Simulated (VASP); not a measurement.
Input of a VASP 6.6.1 run:

File INCAR:

```
SYSTEM = MgGa4FeO8
PREC = Accurate
ENCUT = 520
EDIFF = 1E-6
ISMEAR = -1
SIGMA = 0.05
LREAL = .FALSE.
LASPH = .TRUE.
NELM = 200
ALGO = Normal
ISIF = 2
LWAVE = .FALSE.
LCHARG = .FALSE.
ISPIN = 2
MAGMOM = 5 0 0 0 0 0 0 0 0 0 0 0 0 0
LORBIT = 11
LMAXMIX = 4
GGA = PS
IVDW = 12
NELECT = 111.0
NBANDS = 72
GGA_COMPAT = .FALSE.
```

Contents of KPOINTS:

```
Automatic mesh
0
Gamma
  2 2 2
  0.5 0.5 0.5
```

POSCAR

```
MgGa4FeO8
1.0
    0.0000000000      4.1799840000      4.1799840000
    4.1799840000      0.0000000000      4.1799840000
    4.1799840000      4.1799840000      0.0000000000
Fe Mg Ga O
1 1 4 8
Direct
    0.1263630000      0.1167050000      0.1293820000
    0.8832120000      0.8764750000      0.8723220000
    0.4999960000      0.4976760000      0.5131700000
    0.4966620000      0.5003490000      0.0029310000
    0.5017720000      0.9937540000      0.5050470000
    0.0020320000      0.4925080000      0.4940200000
    0.2587080000      0.2528160000      0.2637830000
    0.2714080000      0.2588850000      0.7054910000
    0.2692330000      0.7253960000      0.2525560000
    0.7059510000      0.2768030000      0.2646670000
    0.7427850000      0.7456130000      0.2780920000
    0.7368270000      0.7381590000      0.7372950000
    0.7351700000      0.2791870000      0.7504840000
    0.2748020000      0.7488140000      0.7378910000
```

Potentials or basis: VASP PAW PBE potentials, release 64 (Fe, Mg, Ga_d, O).

Run with:

```bash
$ cat potpaw_PBE.64/Fe/POTCAR potpaw_PBE.64/Mg/POTCAR potpaw_PBE.64/Ga_d/POTCAR potpaw_PBE.64/O/POTCAR > POTCAR
$ mpirun -np 1 vasp_std > vasp.out
```

(1) Predict the largest force.

(2) What does it give for the dispersion energy per atom?

(3) What does it give for the net moment?

(4) Predict the site moments.

Results:

(1) 1.361 eV/Å.

(2) -0.187 eV.

(3) 3.50 μB per cell.

(4) Fe +3.04; Mg +0.00; Ga +0.01, +0.00 (each value once); O +0.04, +0.05, +0.00 (each value once) μB.

Caveat: the k points lie up to 0.65 Å⁻¹ apart; the cell carries a net charge on a neutralising background, which shifts energy and pressure; three body term missing; the PAW data sets were made with another functional, which shifts forces and pressure a little.

Cost: the PBEsol+D3(BJ) single point behind this (14 atoms in its input) took 15 min on one MPI rank of virtual AMD Turin. The host was shared with other jobs, which can slow a run.
